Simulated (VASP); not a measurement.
# CdTe in VASP: further runs

The runs below take CdTe through single point, with PBEsol.

Program: VASP 6.6.1. These are calculated values, not measurements. Logs are shortened: lines on timing, memory, paths and dates and some standing lists are left out, and cuts for length are marked.

## Step 1: The cell of the first run

The typed cell holds 4 atoms: a = 4.348 Å, b = 4.363 Å, c = 6.091 Å, α = 89.73°, β = 90.00°, γ = 90.55°.

## Step 2: Single point, PBEsol

INCAR reads:

```
SYSTEM = CdTe
PREC = Accurate ; ENCUT = 520
EDIFF = 1E-6 ; ISMEAR = -1
SIGMA = 0.02 ; LREAL = .FALSE.
LASPH = .TRUE. ; NELM = 80
ALGO = Normal ; ISIF = 2
LWAVE = .FALSE. ; LCHARG = .FALSE.
GGA = PS ; NBANDS = 26
```

KPOINTS reads:

```
Automatic mesh
0
G
  6 6 4
  0 0 0
```

POSCAR reads:

```
CdTe
1.0
    3.0601333183     -3.0895001817     -0.0000488633
    3.0704486817      3.0997178183      0.0102665000
    0.0101510867      0.0101510867      6.0906520000
Cd Te
2 2
Direct
    0.2770300000      0.7229700000      0.7500000000
    0.7229700000      0.2770300000      0.2500000000
    0.7661370000      0.2338630000      0.7500000000
    0.2338630000      0.7661370000      0.2500000000
```

Potentials or basis: VASP PAW PBE potentials, release 64 (Cd, Te).

Run with:

```
cat potpaw_PBE.64/Cd/POTCAR potpaw_PBE.64/Te/POTCAR > POTCAR
mpirun -np 1 vasp_std > vasp.out
```

OUTCAR:

```text
SYSTEM = CdTe
   PREC = Accurate
   ENCUT = 520
   EDIFF = 1E-6
   ISMEAR = -1
   LREAL = .FALSE.
   LASPH = .TRUE.
   NELM = 80
   ISIF = 2
   GGA = PS

 ion  position               nearest neighbor table
   1  0.277  0.723  0.750-   3 3.03   4 3.06   4 3.06   3 3.07   3 3.07   3 3.16
   2  0.723  0.277  0.250-   4 3.03   3 3.06   3 3.06   4 3.07   4 3.07   4 3.16
   3  0.766  0.234  0.750-   1 3.03   2 3.06   2 3.06   1 3.07   1 3.07   1 3.16
   4  0.234  0.766  0.250-   2 3.03   1 3.06   1 3.06   2 3.07   2 3.07   2 3.16

  LATTYP: Found a triclinic cell.
 ALAT       =     4.3630277401
 B/A-ratio  =     0.9966696043
 C/A-ratio  =     1.3959729989
 COS(alpha) =     0.0000224923
 COS(beta)  =     0.0047100443
 COS(gamma) =     0.0095188230

  Lattice vectors:

 A1 = (   3.0704486817,   3.0997178183,   0.0102665000)
 A2 = (  -3.0601333183,   3.0895001817,   0.0000488633)
 A3 = (   0.0101510867,   0.0101510867,   6.0906520000)

Analysis of symmetry for initial positions (statically):
=====================================================================
 Subroutine PRICEL returns:
 Original cell was already a primitive cell.

 Routine SETGRP: Setting up the symmetry group for a
 triclinic supercell.

 Subroutine GETGRP returns: Found  2 space group operations
 (whereof  2 operations were pure point group operations)
 out of a pool of  2 trial point group operations.

The static configuration has the point symmetry S_2 .

Analysis of symmetry for dynamics (positions and initial velocities):
=====================================================================
 Subroutine PRICEL returns:
 Original cell was already a primitive cell.

 Routine SETGRP: Setting up the symmetry group for a
 triclinic supercell.

 Subroutine GETGRP returns: Found  2 space group operations
 (whereof  2 operations were pure point group operations)
 out of a pool of  2 trial point group operations.

The dynamic configuration has the point symmetry S_2 .

 Subroutine INISYM returns: Found  2 space group operations
 (whereof  2 operations are pure point group operations),
 and found     1 'primitive' translations

----------------------------------------------------------------------------------------

                                     Primitive cell

  volume of cell :     115.5494

  direct lattice vectors                    reciprocal lattice vectors
     3.060133318 -3.089500182 -0.000048863     0.163386394 -0.161843607 -0.000002571
     3.070448682  3.099717818  0.010266500     0.162848716  0.161300786 -0.000540249
     0.010151087  0.010151087  6.090652000    -0.000273190 -0.000273190  0.164186945

  length of vectors
     4.348497131  4.363027740  6.090668918     0.229974926  0.229211561  0.164187400

  position of ions in fractional coordinates (direct lattice)
     0.277030000  0.722970000  0.750000000
     0.722970000  0.277030000  0.250000000
     0.766137000  0.233863000  0.750000000
     0.233863000  0.766137000  0.250000000

  ion indices of the primitive-cell ions
   primitive index   ion index
                 1           1
                 2           2
                 3           3
                 4           4

----------------------------------------------------------------------------------------

 KPOINTS: Automatic mesh

Automatic generation of k-mesh.
 Grid dimensions read from file:
 generate k-points for:    6    6    4

 Generating k-lattice:

  Cartesian coordinates                     Fractional coordinates (reciprocal lattice)
     0.027231066 -0.026973934 -0.000000429     0.166666667 -0.000000000 -0.000000000
     0.027141453  0.026883464 -0.000090042     0.000000000  0.166666667  0.000000000
    -0.000068297 -0.000068297  0.041046736     0.000000000 -0.000000000  0.250000000

  Length of vectors
     0.038329154  0.038201927  0.041046850

  Shift w.r.t. Gamma in fractional coordinates (k-lattice)
     0.000000000  0.000000000  0.000000000

 Subroutine IBZKPT returns following result:
 ===========================================

 Found     76 irreducible k-points:

 Following reciprocal coordinates:
            Coordinates               Weight
  0.000000  0.000000  0.000000      1.000000
  0.166667 -0.000000 -0.000000      2.000000
  0.333333 -0.000000  0.000000      2.000000
  0.500000 -0.000000  0.000000      1.000000
  0.000000  0.166667 -0.000000      2.000000
  0.166667  0.166667  0.000000      2.000000
[... 16 lines left out ...]
  0.333333  0.000000  0.250000      2.000000
  0.500000 -0.000000  0.250000      2.000000
 [... further k-points ...]
   k-points           NKPTS =     76   k-points in BZ     NKDIM =     76   number of bands    NBANDS=     26
   number of dos      NEDOS =    301   number of ions     NIONS =      4
   total plane-waves  NPLWV =  49152
   dimension x,y,z NGX =    32 NGY =   32 NGZ =   48
   dimension x,y,z NGXF=    64 NGYF=   64 NGZF=   96
   ions per type =               2   2
   NGX,Y,Z   is equivalent  to a cutoff of  12.23, 12.19, 13.10 a.u.
   NGXF,Y,Z  is equivalent  to a cutoff of  24.47, 24.39, 26.20 a.u.
 SYSTEM =  CdTe
   PREC   = accura    normal or accurate (medium, high low for compatibility)
   ISTART =      0    job   : 0-new  1-cont  2-samecut
   ICHARG =      2    charge: 1-file 2-atom 10-const
   ISPIN  =      1    spin polarized calculation?
   LNONCOLLINEAR =      F non collinear calculations
   LSORBIT =      F    spin-orbit coupling
   LASPH  =      T    aspherical Exc in radial PAW
   ENCUT  =  520.0 eV  38.22 Ry    6.18 a.u.   8.09  8.11 11.32*2*pi/ulx,y,z
   NELM   =     80;   NELMIN=  2; NELMDL= -5     # of ELM steps
   EDIFF  = 0.1E-05   stopping-criterion for ELM
   LREAL  =      F    real-space projection
   EDIFFG = 0.1E-04   stopping-criterion for IOM
   NSW    =      0    number of steps for IOM
   IBRION =     -1    ionic relax: 0-MD 1-quasi-New 2-CG
   NFREE  =      0    steps in history (QN), initial steepest desc. (CG)
   ISIF   =      2    stress and relaxation
   ISYM   =      2    0-nonsym 1-usesym 2-fastsym
   POTIM  = 0.5000    time-step for ionic-motion
   TEBEG  =    0.0;   TEEND  =   0.0 temperature during run
   PSTRESS=    0.0 pullay stress
   NELECT =      36.0000    total number of electrons
   NUPDOWN=      -1.0000    fix difference up-down
   EMIN   =  10.00;   EMAX   =-10.00  energy-range for DOS
   EFERMI =   0.00;   METHOD = LEGACY
   ISMEAR =    -1;   SIGMA  =   0.02  broadening in eV -4-tet -1-fermi 0-gaus
   EFERMI_NEDOS =   21; number of points for ismear=-14 and -15
   IALGO  =     38    algorithm
   IMIX   =      4    mixing-type and parameters
     AMIX     =   0.40;   BMIX     =  1.00
     AMIX_MAG =   1.60;   BMIX_MAG =  1.00
  volume/ion in A,a.u.               =      28.89       194.94
  Fermi-wavevector in a.u.,A,eV,Ry     =   1.109821  2.097258 16.758345  1.231704
  Thomas-Fermi vector in A             =   2.246366
   LORBIT       =      0    0 simple, 1 ext, 2 COOP (PROOUT), +10 PAW based schemes
   GGA     = PS    functional components
   LHFCALC =     F    Hartree Fock is set to
   AEXX    =    0.0000 exact exchange contribution
   IVDW    =     0    specifies the selected vdW correction
   LEPSILON=     F    determine dielectric tensor
   LRPA    =     F    only Hartree local field effects (RPA)
 non-spin polarized calculation
  energy-cutoff  :      520.00
  volume of cell :      115.55
 maximum number of plane-waves:      3146
   NGX = 17   NGY = 17   NGZ = 23

 number of electron      36.0000000 magnetization

 Free energy of the ion-electron system (eV)
  ---------------------------------------------------
  ext. energy  EPLUGINS =         0.00000000
  ---------------------------------------------------
  free energy    TOTEN  =       -10.38119071 eV

  energy without entropy =      -10.37622871  energy(sigma->0) =      -10.37870971

 E-fermi :   3.6066     XC(G=0):  -9.8147

 val. band max:        3.5941564010   @ k =  -0.1667   0.1667   0.2500
 cond. band min:       3.6089077664   @ k =   0.1667   0.1667   0.2500
 fundamental gap:      0.0147513653
 Fermi energy:         3.6065796223

 k-point     1 :       0.0000    0.0000    0.0000
  band No.  band energies     occupation
      1      -7.8794      2.00000
      2      -7.0444      2.00000
      3      -4.6020      2.00000
      4      -4.5892      2.00000
      5      -4.5724      2.00000
      6      -4.5496      2.00000
[... 18 lines left out ...]
     25      11.1615      0.00000
     26      11.3036      0.00000

 k-point     2 :       0.1667   -0.0000   -0.0000
  band No.  band energies     occupation
      1      -7.7405      2.00000
      2      -6.9857      2.00000
      3      -4.6145      2.00000
      4      -4.5978      2.00000
      5      -4.5864      2.00000
      6      -4.5649      2.00000
[... 18 lines left out ...]
     25      10.7297      0.00000
     26      11.2854      0.00000

 k-point     3 :       0.3333   -0.0000    0.0000
  band No.  band energies     occupation
      1      -7.3846      2.00000
      2      -6.8967      2.00000
      3      -4.6697      2.00000
      4      -4.6610      2.00000
      5      -4.6060      2.00000
      6      -4.5672      2.00000
[... 18 lines left out ...]
     25       9.6000      0.00000
     26      11.0462      0.00000

 k-point     4 :       0.5000   -0.0000    0.0000
  band No.  band energies     occupation
      1      -7.0646      2.00000
      2      -6.9617      2.00000
      3      -4.6948      2.00000
      4      -4.6913      2.00000
      5      -4.6024      2.00000
      6      -4.5901      2.00000
[... 18 lines left out ...]
     25       9.6371      0.00000
     26      10.3073      0.00000

 k-point     5 :       0.0000    0.1667   -0.0000
  band No.  band energies     occupation
      1      -7.7416      2.00000
      2      -6.9869      2.00000
      3      -4.6141      2.00000
      4      -4.5979      2.00000
      5      -4.5867      2.00000
      6      -4.5646      2.00000
[... 18 lines left out ...]
     25      10.7707      0.00000
     26      11.2944      0.00000

 k-point     6 :       0.1667    0.1667    0.0000
  band No.  band energies     occupation
      1      -7.6166      2.00000
      2      -6.9471      2.00000
      3      -4.6447      2.00000
      4      -4.6127      2.00000
      5      -4.5744      2.00000
      6      -4.5666      2.00000
[... 427 lines left out ...]
 k-point    21 :       0.0000    0.0000    0.2500
  band No.  band energies     occupation
      1      -7.7205      2.00000
      2      -7.1033      2.00000
      3      -4.6297      2.00000
      4      -4.5962      2.00000
      5      -4.5730      2.00000
      6      -4.5522      2.00000
[... 18 lines left out ...]
     25      10.5060      0.00000
     26      11.6998      0.00000

 k-point    22 :       0.1667   -0.0000    0.2500
  band No.  band energies     occupation
      1      -7.5866      2.00000
      2      -7.0264      2.00000
      3      -4.6441      2.00000
      4      -4.6134      2.00000
      5      -4.5901      2.00000
      6      -4.5828      2.00000
[... 18 lines left out ...]
     25      10.5186      0.00000
     26      10.7353      0.00000

 k-point    23 :       0.3333    0.0000    0.2500
  band No.  band energies     occupation
      1      -7.2501      2.00000
      2      -6.8839      2.00000
      3      -4.6842      2.00000
      4      -4.6771      2.00000
      5      -4.6452      2.00000
      6      -4.5822      2.00000
[... 18 lines left out ...]
     25       9.2097      0.00000
     26      10.8302      0.00000

 k-point    24 :       0.5000   -0.0000    0.2500
  band No.  band energies     occupation
      1      -6.9680      2.00000
      2      -6.8873      2.00000
      3      -4.7073      2.00000
      4      -4.7049      2.00000
      5      -4.6392      2.00000
      6      -4.6325      2.00000
[... 18 lines left out ...]
     25       9.8233      0.00000
     26      10.1966      0.00000

 [... further k-points ...]
[... 5 lines left out ...]
  --------------------------------------------------------------------------------------
  -------------------------------------------------------------------------------------
  Total       -2.2673279     -2.1550785     -2.1047042     -0.0256538     -0.0287702     -0.0244828
  in kB      -31.4381697    -29.8817491    -29.1832726     -0.3557087     -0.3989204     -0.3394726
  external PRESSURE =     -30.1677305 kB  Pullay stress =       0.0000000 kB

 VOLUME and BASIS-vectors are now :
 -----------------------------------------------------------------------------
  energy-cutoff  :      520.00
  volume of cell :      115.55
      direct lattice vectors                 reciprocal lattice vectors
     3.060133318 -3.089500182 -0.000048863     0.163386394 -0.161843607 -0.000002571
     3.070448682  3.099717818  0.010266500     0.162848716  0.161300786 -0.000540249
     0.010151087  0.010151087  6.090652000    -0.000273190 -0.000273190  0.164186945

 POSITION                                       TOTAL-FORCE (eV/Angst)
 -----------------------------------------------------------------------------------
      3.07520      1.39273      4.57540         0.000613      0.036523     -0.000463
      3.06553     -1.37236      1.52547        -0.000613     -0.036523      0.000463
      3.07016     -1.63446      4.57035        -0.001307      0.016010     -0.000060
      3.07057      1.65483      1.53052         0.001307     -0.016010      0.000060
 -----------------------------------------------------------------------------------
    total drift:                                0.000000      0.000000      0.000000

  FREE ENERGIE OF THE ION-ELECTRON SYSTEM (eV)
  ---------------------------------------------------
  free  energy   TOTEN  =       -10.3811907122 eV

  energy  without entropy=      -10.3762287115  energy(sigma->0) =      -10.37870971
```

Run time: 1.9 min. Hardware: 1 thread of Intel Xeon 6975P-C, shared host; peak memory 0.35 GiB.

Results:

| Property | Result |
| --- | --- |
| Free energy | -10.3812 eV |
| Pressure | -3.0 GPa |
| Largest force | 0.037 eV/Å |
| Band gap on the k mesh | zero (band 18 reaches 3.69 eV, above the bottom of band 19 at 2.33 eV) |

Forces in eV/Å, atoms in the order of the input:
```
Cd   0.001  0.037  0.000
Cd  -0.001 -0.037  0.000
Te  -0.001  0.016  0.000
Te   0.001 -0.016  0.000
```

Caveat: the PAW data sets were made with another functional, which shifts forces and pressure a little; spin-orbit coupling is left out, which moves the levels of the heavy elements.

## Step 3: Single point, PBEsol

INCAR reads:

```
PREC     = Accurate       # precision mode
ENCUT    = 520            # plane-wave cutoff, eV
EDIFF    = 1E-6           # SCF threshold, eV
ISMEAR   = -1             # smearing method
SIGMA    = 0.02           # smearing width, eV
LREAL    = False          # projectors in reciprocal space
LASPH    = True           # aspherical terms in the spheres
NELM     = 80             # most SCF steps
ALGO     = Normal         # electronic algorithm
ISIF     = 2              # what is computed and relaxed
LWAVE    = False          # write WAVECAR
LCHARG   = False          # write CHGCAR
GGA      = PS             # functional
NBANDS   = 26             # bands
```

KPOINTS reads:

```
regular mesh
0
Gamma
  6 6 4
```

POSCAR reads:

```
CdTe
1.0
    3.0652910000     -3.0946090000      0.0000000000
    3.0652910000      3.0946090000      0.0000000000
    0.0000000000      0.0000000000      6.0906520000
Cd Te
2 2
Direct
    0.2770300000      0.7229700000      0.7500000000
    0.7229700000      0.2770300000      0.2500000000
    0.7661370000      0.2338630000      0.7500000000
    0.2338630000      0.7661370000      0.2500000000
```

Potentials or basis: VASP PAW PBE potentials, release 64 (Cd, Te).

Run with:

```
cat potpaw_PBE.64/Cd/POTCAR potpaw_PBE.64/Te/POTCAR > POTCAR
mpirun -np 1 vasp_std > vasp.out
```

It took 2.6 min on 1 thread of AMD EPYC 7R13, shared host; peak memory 0.24 GiB.

The run converged. Its results:

```
Free energy            : -10.3813 eV
Pressure               : -3.0 GPa
Largest force          : 0.037 eV/Å
Band gap on the k mesh : zero (band 18 reaches 3.68 eV, above the bottom of band 19 at 2.33 eV)
```

Forces on the atoms (eV/Å):
```
Cd   0.000  0.037  0.000
Cd   0.000 -0.037  0.000
Te   0.000  0.016  0.000
Te   0.000 -0.016  0.000
```

Stress tensor (GPa, compression positive):
```
-3.15  0.00  0.00
 0.00 -2.98  0.00
 0.00  0.00 -2.92
```

Levels at points of the mesh, in eV from the Fermi level:
| k point | band 15 | band 16 | band 17 | band 18 | band 19 | band 20 | band 21 | band 22 |
| --- | --- | --- | --- | --- | --- | --- | --- | --- |
| (0.00, 0.00, 0.00) | -1.99 | -1.32 | -0.43 | -0.39 | -0.32 | 0.21 | 4.21 | 6.91 |
| (0.50, 0.00, 0.00) | -2.31 | -2.28 | -0.22 | -0.15 | 2.54 | 2.60 | 4.47 | 4.56 |
| (0.50, 0.50, 0.00) | -1.99 | -1.97 | -1.93 | -1.93 | -1.28 | -1.22 | 4.10 | 4.28 |
| (0.00, 0.00, 0.50) | -1.28 | -1.28 | -1.22 | -1.22 | 1.60 | 1.60 | 5.02 | 5.02 |
| (0.50, 0.00, 0.50) | -0.04 | -0.04 | 0.02 | 0.02 | 2.67 | 2.67 | 3.96 | 3.96 |
| (0.50, 0.50, 0.50) | -3.11 | -3.11 | -3.09 | -3.09 | 2.38 | 2.38 | 4.75 | 4.75 |

Caveat: the PAW data sets were made with another functional, which shifts forces and pressure a little; spin-orbit coupling is left out, which moves the levels of the heavy elements.
